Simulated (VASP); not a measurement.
# TiSb (P6_3/mmc) in VASP: further runs

Runs on TiSb. Level: LDA. Tasks: electric field gradients.

Everything below comes from runs of VASP 6.6.1. Logs are shortened: lines on timing, memory, paths and dates and some standing lists are left out, and cuts for length are marked.

## 1. The cell of the first run

It takes space group P6_3/mmc (No. 194, hexagonal). The conventional cell has a = 4.090 Å, b = 4.090 Å, c = 6.263 Å, α = 90.00°, β = 90.00°, γ = 120.00°. Ti (site symmetry -3m) has 6 Sb at 2.83 Å and 2 Ti at 3.13 Å within 3.7 Å. Within 3.7 Å of Sb (site symmetry -6m2) lie 6 Ti at 2.83 Å.

## 2. Electric field gradients, LDA (22.68 Å³/atom)

File INCAR:

```
SYSTEM = TiSb
  PREC = Accurate
  ENCUT = 520
  EDIFF = 1E-8
  ISMEAR = -1
  SIGMA = 0.03
  LREAL = .False.
  LASPH = .True.
  NELM = 80
  ALGO = Normal
  ISIF = 2
  LWAVE = .False.
  LCHARG = .False.
  GGA = CA
  LEFG = .True.
  NBANDS = 25
```

File KPOINTS:

```
Automatic mesh
0
Gamma
  12 12 7
  0 0 0
```

File POSCAR:

```
TiSb
1.0
    4.0895756060      0.0000000000      0.0000000000
   -2.0447878030      3.5416763655      0.0000000000
    0.0000000000      0.0000000000      6.2625844584
Ti Sb
2 2
Direct
    0.0000000000      0.0000000000      0.0000000000
    0.0000000000      0.0000000000      0.5000000000
    0.3333333333      0.6666666667      0.2500000000
    0.6666666667      0.3333333333      0.7500000000
```

Potentials or basis: VASP PAW LDA potentials, release 64 (Ti_sv, Sb).

Run with:

```
cat potpaw_LDA.64/Ti_sv/POTCAR potpaw_LDA.64/Sb/POTCAR > POTCAR
mpirun -np 1 vasp_std > vasp.out
```

OUTCAR:

```text
SYSTEM = TiSb
   PREC = Accurate
   ENCUT = 520
   EDIFF = 1E-8
   ISMEAR = -1
   LREAL = .False.
   LASPH = .True.
   NELM = 80
   ISIF = 2
   GGA = CA

 ion  position               nearest neighbor table
   1  0.000  0.000  0.000-   3 2.83   4 2.83   4 2.83   3 2.83   4 2.83   3 2.83
   2  0.000  0.000  0.500-   3 2.83   4 2.83   4 2.83   3 2.83   4 2.83   3 2.83
   3  0.333  0.667  0.250-   1 2.83   2 2.83   1 2.83   2 2.83   1 2.83   2 2.83
   4  0.667  0.333  0.750-   1 2.83   2 2.83   1 2.83   2 2.83   1 2.83   2 2.83

  LATTYP: Found a hexagonal cell.
 ALAT       =     4.0895756060
 C/A-ratio  =     1.5313531432

  Lattice vectors:

 A1 = (   4.0895756060,   0.0000000000,   0.0000000000)
 A2 = (  -2.0447878030,   3.5416763655,   0.0000000000)
 A3 = (   0.0000000000,   0.0000000000,   6.2625844584)

Analysis of symmetry for initial positions (statically):
=====================================================================
 Subroutine PRICEL returns:
 Original cell was already a primitive cell.

 Routine SETGRP: Setting up the symmetry group for a
 hexagonal supercell.

 Subroutine GETGRP returns: Found 24 space group operations
 (whereof 12 operations were pure point group operations)
 out of a pool of 24 trial point group operations.

The static configuration has the point symmetry D_3d.
 The point group associated with its full space group is D_6h.

Analysis of symmetry for dynamics (positions and initial velocities):
=====================================================================
 Subroutine PRICEL returns:
 Original cell was already a primitive cell.

 Routine SETGRP: Setting up the symmetry group for a
 hexagonal supercell.

 Subroutine GETGRP returns: Found 24 space group operations
 (whereof 12 operations were pure point group operations)
 out of a pool of 24 trial point group operations.

The dynamic configuration has the point symmetry D_3d.
 The point group associated with its full space group is D_6h.

 Subroutine INISYM returns: Found 24 space group operations
 (whereof 12 operations are pure point group operations),
 and found     1 'primitive' translations

[... 138 lines left out ...]
  ---------------------------------------------------
  ext. energy  EPLUGINS =         0.00000000
  ---------------------------------------------------
  free energy    TOTEN  =       -28.66517172 eV

  energy without entropy =      -28.65339398  energy(sigma->0) =      -28.65928285

 E-fermi :   7.9477     XC(G=0): -10.7099

 val. band max:        7.9458614392   @ k =   0.3333   0.0000   0.4286
 cond. band min:       7.9492342008   @ k =   0.3333   0.2500   0.2857
 fundamental gap:      0.0033727616
 Fermi energy:         7.9477152379

 k-point     1 :       0.0000    0.0000    0.0000
  band No.  band energies     occupation
      1     -48.7781      2.00000
      2     -48.7605      2.00000
      3     -25.5034      2.00000
      4     -25.5034      2.00000
      5     -25.4834      2.00000
      6     -25.4834      2.00000
[... 661 lines left out ...]
     24      10.3217      0.00000
     25      11.4418      0.00000

 [... further k-points ...]
[... 5 lines left out ...]
  --------------------------------------------------------------------------------------
  -------------------------------------------------------------------------------------
  Total       -4.1989471     -4.1989471     -4.4464831      0.0000000      0.0000000      0.0000000
  in kB      -74.1669245    -74.1669245    -78.5392079      0.0000000      0.0000000      0.0000000
  external PRESSURE =     -75.6243523 kB  Pullay stress =       0.0000000 kB

 VOLUME and BASIS-vectors are now :
 -----------------------------------------------------------------------------
  energy-cutoff  :      520.00
  volume of cell :       90.71
      direct lattice vectors                 reciprocal lattice vectors
     4.089575606  0.000000000  0.000000000     0.244524150  0.141176084  0.000000000
    -2.044787803  3.541676365  0.000000000     0.000000000  0.282352168  0.000000000
     0.000000000  0.000000000  6.262584458     0.000000000  0.000000000  0.159678485

 POSITION                                       TOTAL-FORCE (eV/Angst)
 -----------------------------------------------------------------------------------
      0.00000      0.00000      0.00000        -0.000000      0.000000      0.000000
      0.00000      0.00000      3.13129        -0.000000      0.000000      0.000000
     -0.00000      2.36112      1.56565         0.000000     -0.000000     -0.000000
      2.04479      1.18056      4.69694        -0.000000      0.000000     -0.000000
 -----------------------------------------------------------------------------------
    total drift:                               -0.000000     -0.000000      0.000000

  FREE ENERGIE OF THE ION-ELECTRON SYSTEM (eV)
  ---------------------------------------------------
  free  energy   TOTEN  =       -28.6651717205 eV

  energy  without entropy=      -28.6533939843  energy(sigma->0) =      -28.65928285

 Electric field gradients (V/A^2)
---------------------------------------------------------------------
 ion       V_xx      V_yy      V_zz      V_xy      V_xz      V_yz
---------------------------------------------------------------------
   1      26.296    26.298   -52.594     0.001    -0.000     0.000
   2      26.296    26.298   -52.594     0.001     0.000    -0.000
   3     -15.347   -15.347    30.694    -0.000    -0.000    -0.000
   4     -15.347   -15.347    30.694    -0.000    -0.000    -0.000
---------------------------------------------------------------------

 Electric field gradients after diagonalization (V/A^2)
 (convention: |V_zz| > |V_xx| > |V_yy|)
----------------------------------------------------------------------
 ion       V_xx      V_yy      V_zz     asymmetry (V_yy - V_xx)/ V_zz
----------------------------------------------------------------------
   1      26.299    26.295   -52.594       0.000
   2      26.299    26.295   -52.594       0.000
   3     -15.347   -15.347    30.694       0.000
   4     -15.347   -15.347    30.694       0.000
----------------------------------------------------------------------

           NMR quadrupolar parameters

 Cq : quadrupolar parameter    Cq=e*Q*V_zz/h
 eta: asymmetry parameters     (V_yy - V_xx)/ V_zz
 Q  : nuclear electric quadrupole moment in mb (millibarn)
----------------------------------------------------------------------
 ion       Cq(MHz)       eta       Q (mb)
----------------------------------------------------------------------
   1      -0.127       0.000       1.000
   2      -0.127       0.000       1.000
   3       0.074       0.000       1.000
   4       0.074       0.000       1.000
----------------------------------------------------------------------
```

OSZICAR:

```text
N       E                     dE             d eps       ncg     rms          rms(c)
DAV:   1     0.340798730520E+03    0.34080E+03   -0.15527E+04  3800   0.136E+03
DAV:   2     0.237004222429E+01   -0.33843E+03   -0.32915E+03  4102   0.400E+02
DAV:   3    -0.295727434695E+02   -0.31943E+02   -0.31297E+02  6350   0.114E+02
DAV:   4    -0.322300056102E+02   -0.26573E+01   -0.26414E+01  5641   0.277E+01
DAV:   5    -0.323796767347E+02   -0.14967E+00   -0.14964E+00  5502   0.496E+00    0.134E+01
DAV:   6    -0.292223959788E+02    0.31573E+01   -0.26811E+01  5015   0.386E+01    0.600E+00
DAV:   7    -0.287317393842E+02    0.49066E+00   -0.49918E+00  4890   0.177E+01    0.367E+00
DAV:   8    -0.286903611870E+02    0.41378E-01   -0.63028E-01  5102   0.579E+00    0.146E+00
DAV:   9    -0.286645273574E+02    0.25834E-01   -0.11821E-01  5041   0.302E+00    0.433E-01
DAV:  10    -0.286651636039E+02   -0.63625E-03   -0.53376E-03  5599   0.547E-01    0.171E-01
DAV:  11    -0.286652429018E+02   -0.79298E-04   -0.31390E-04  5489   0.972E-02    0.108E-01
DAV:  12    -0.286651717495E+02    0.71152E-04   -0.34629E-04  5142   0.139E-01    0.757E-03
DAV:  13    -0.286651717106E+02    0.38862E-07   -0.10934E-05  4945   0.275E-02    0.501E-03
DAV:  14    -0.286651717041E+02    0.65074E-08   -0.41849E-07  5207   0.443E-03    0.315E-03
DAV:  15    -0.286651717186E+02   -0.14466E-07   -0.53683E-08  5049   0.197E-03    0.750E-04
DAV:  16    -0.286651717205E+02   -0.18804E-08   -0.96154E-09  2801   0.771E-04
   1 F= -.28665172E+02 E0= -.28659283E+02  d E =-.117777E-01
```

stdout:

```text
POSCAR found type information on POSCAR TiSb
 POSCAR found :  2 types and       4 ions
 scaLAPACK will be used
 LDA part: xc-table for (Slater(with rela. corr.)+CA(PZ))
 , standard interpolation
 POSCAR, INCAR and KPOINTS ok, starting setup
 FFT: planning ... GRIDC
 FFT: planning ... GRID_SOFT
 FFT: planning ... GRID
 WAVECAR not read
 entering main loop
ion   1

ion   2

ion   3

ion   4
```

Wall time 96 s (1 thread of AMD EPYC 9R45 (Zen 5), shared host); peak memory 0.25 GiB.

Results:

```yaml
Free_energy: -28.6652 eV
Pressure: -7.6 GPa
Band_gap_on_the_k_mesh: zero (bands 17 and 18 overlap by 0.48 eV)
Largest_electric_field_gradient_by_atom: Ti -52.6; Sb +30.7 V/Å²
```

Stress tensor (GPa, compression positive):
```
-7.42  0.00  0.00
 0.00 -7.42  0.00
 0.00  0.00 -7.85
```

Electric field gradients, principal values (V/Å²):
```
atom    least   middle  greatest (by size)
1 Ti   26.295   26.299             -52.594
2 Ti   26.295   26.299             -52.594
3 Sb  -15.347  -15.347              30.694
4 Sb  -15.347  -15.347              30.694
```

Caveat: the cell stands under tension; without QUAD_EFG the Cq values of the log hold for a quadrupole moment of 1 mb, not for the nuclei; spin-orbit coupling is left out, which moves the levels of the heavy elements.

## 3. Electric field gradients, LDA (22.68 Å³/atom)

File INCAR:

```
SYSTEM = TiSb
PREC = Accurate
ENCUT = 520
EDIFF = 1E-8
ISMEAR = -1
SIGMA = 0.03
LREAL = .FALSE.
LASPH = .TRUE.
NELM = 100
ALGO = Normal
ISIF = 2
LWAVE = .FALSE.
LCHARG = .FALSE.
LEFG = .TRUE.
NBANDS = 25
```

File KPOINTS:

```
regular mesh
0
G
  12 12 7
  0 0 0
```

POSCAR is that of step 2.

Potentials or basis: VASP PAW LDA potentials, release 64 (Ti_sv, Sb).

Run with:

```
cat potpaw_LDA.64/Ti_sv/POTCAR potpaw_LDA.64/Sb/POTCAR > POTCAR
mpirun -np 1 vasp_std > vasp.out
```

OUTCAR:

```text
SYSTEM = TiSb
   PREC = Accurate
   ENCUT = 520
   EDIFF = 1E-8
   ISMEAR = -1
   LREAL = .FALSE.
   LASPH = .TRUE.
   NELM = 100
   ISIF = 2

 ion  position               nearest neighbor table
   1  0.000  0.000  0.000-   3 2.83   4 2.83   4 2.83   3 2.83   4 2.83   3 2.83
   2  0.000  0.000  0.500-   3 2.83   4 2.83   4 2.83   3 2.83   4 2.83   3 2.83
   3  0.333  0.667  0.250-   1 2.83   2 2.83   1 2.83   2 2.83   1 2.83   2 2.83
   4  0.667  0.333  0.750-   1 2.83   2 2.83   1 2.83   2 2.83   1 2.83   2 2.83

  LATTYP: Found a hexagonal cell.
 ALAT       =     4.0895756060
 C/A-ratio  =     1.5313531432
[... 903 lines left out ...]
 ion       V_xx      V_yy      V_zz      V_xy      V_xz      V_yz
---------------------------------------------------------------------
   1      26.296    26.298   -52.594     0.001    -0.000     0.000
   2      26.296    26.298   -52.594     0.001     0.000    -0.000
   3     -15.347   -15.347    30.694    -0.000    -0.000    -0.000
   4     -15.347   -15.347    30.694    -0.000    -0.000    -0.000
---------------------------------------------------------------------

 Electric field gradients after diagonalization (V/A^2)
 (convention: |V_zz| > |V_xx| > |V_yy|)
----------------------------------------------------------------------
 ion       V_xx      V_yy      V_zz     asymmetry (V_yy - V_xx)/ V_zz
----------------------------------------------------------------------
   1      26.299    26.295   -52.594       0.000
   2      26.299    26.295   -52.594       0.000
   3     -15.347   -15.347    30.694       0.000
   4     -15.347   -15.347    30.694       0.000
----------------------------------------------------------------------

           NMR quadrupolar parameters

 Cq : quadrupolar parameter    Cq=e*Q*V_zz/h
 eta: asymmetry parameters     (V_yy - V_xx)/ V_zz
 Q  : nuclear electric quadrupole moment in mb (millibarn)
----------------------------------------------------------------------
 ion       Cq(MHz)       eta       Q (mb)
----------------------------------------------------------------------
   1      -0.127       0.000       1.000
   2      -0.127       0.000       1.000
   3       0.074       0.000       1.000
   4       0.074       0.000       1.000
----------------------------------------------------------------------
```

OSZICAR:

```text
N       E                     dE             d eps       ncg     rms          rms(c)
DAV:   1     0.340798730520E+03    0.34080E+03   -0.15527E+04  3800   0.136E+03
DAV:   2     0.237004222429E+01   -0.33843E+03   -0.32915E+03  4102   0.400E+02
DAV:   3    -0.295727434695E+02   -0.31943E+02   -0.31297E+02  6350   0.114E+02
DAV:   4    -0.322300056102E+02   -0.26573E+01   -0.26414E+01  5641   0.277E+01
DAV:   5    -0.323796767347E+02   -0.14967E+00   -0.14964E+00  5502   0.496E+00    0.134E+01
DAV:   6    -0.292223959788E+02    0.31573E+01   -0.26811E+01  5015   0.386E+01    0.600E+00
DAV:   7    -0.287317393842E+02    0.49066E+00   -0.49918E+00  4890   0.177E+01    0.367E+00
DAV:   8    -0.286903611870E+02    0.41378E-01   -0.63028E-01  5102   0.579E+00    0.146E+00
DAV:   9    -0.286645273574E+02    0.25834E-01   -0.11821E-01  5041   0.302E+00    0.433E-01
DAV:  10    -0.286651636039E+02   -0.63625E-03   -0.53376E-03  5599   0.547E-01    0.171E-01
DAV:  11    -0.286652429018E+02   -0.79298E-04   -0.31390E-04  5489   0.972E-02    0.108E-01
DAV:  12    -0.286651717495E+02    0.71152E-04   -0.34629E-04  5142   0.139E-01    0.757E-03
DAV:  13    -0.286651717106E+02    0.38862E-07   -0.10934E-05  4945   0.275E-02    0.501E-03
DAV:  14    -0.286651717041E+02    0.65074E-08   -0.41849E-07  5207   0.443E-03    0.315E-03
DAV:  15    -0.286651717186E+02   -0.14466E-07   -0.53683E-08  5049   0.197E-03    0.750E-04
DAV:  16    -0.286651717205E+02   -0.18804E-08   -0.96154E-09  2801   0.771E-04
   1 F= -.28665172E+02 E0= -.28659283E+02  d E =-.117777E-01
```

It took 1.7 min on 1 thread of AMD EPYC 9R45 (Zen 5), shared host; peak memory 0.25 GiB.

What came out:

```yaml
Free_energy: -28.6652 eV
Pressure: -7.6 GPa
Band_gap_on_the_k_mesh: zero (bands 17 and 18 overlap by 0.48 eV)
Largest_electric_field_gradient_by_atom: Ti -52.6; Sb +30.7 V/Å²
```

Stress tensor (GPa, compression positive):
```
-7.42  0.00  0.00
 0.00 -7.42  0.00
 0.00  0.00 -7.85
```

Levels at points of the mesh, in eV from the Fermi level:
```csv
k point,band 13,band 14,band 15,band 16,band 17,band 18,band 19,band 20,band 21,band 22
"(0.00, 0.00, 0.00)",-2.50,-1.05,-0.28,-0.28,-0.03,-0.03,0.96,0.96,1.21,1.21
"(0.50, 0.00, 0.00)",-2.78,-2.64,-2.34,-1.47,-1.25,0.57,0.65,0.72,0.72,1.23
```

Electric field gradients, principal values (V/Å²):
```tsv
atom	least	middle	greatest (by size)
1 Ti	26.295	26.299	-52.594
2 Ti	26.295	26.299	-52.594
3 Sb	-15.347	-15.347	30.694
4 Sb	-15.347	-15.347	30.694
```

Caveat: the cell stands under tension; without QUAD_EFG the Cq values of the log hold for a quadrupole moment of 1 mb, not for the nuclei; spin-orbit coupling is left out, which moves the levels of the heavy elements.

(Part 1 of 2 ends here.)
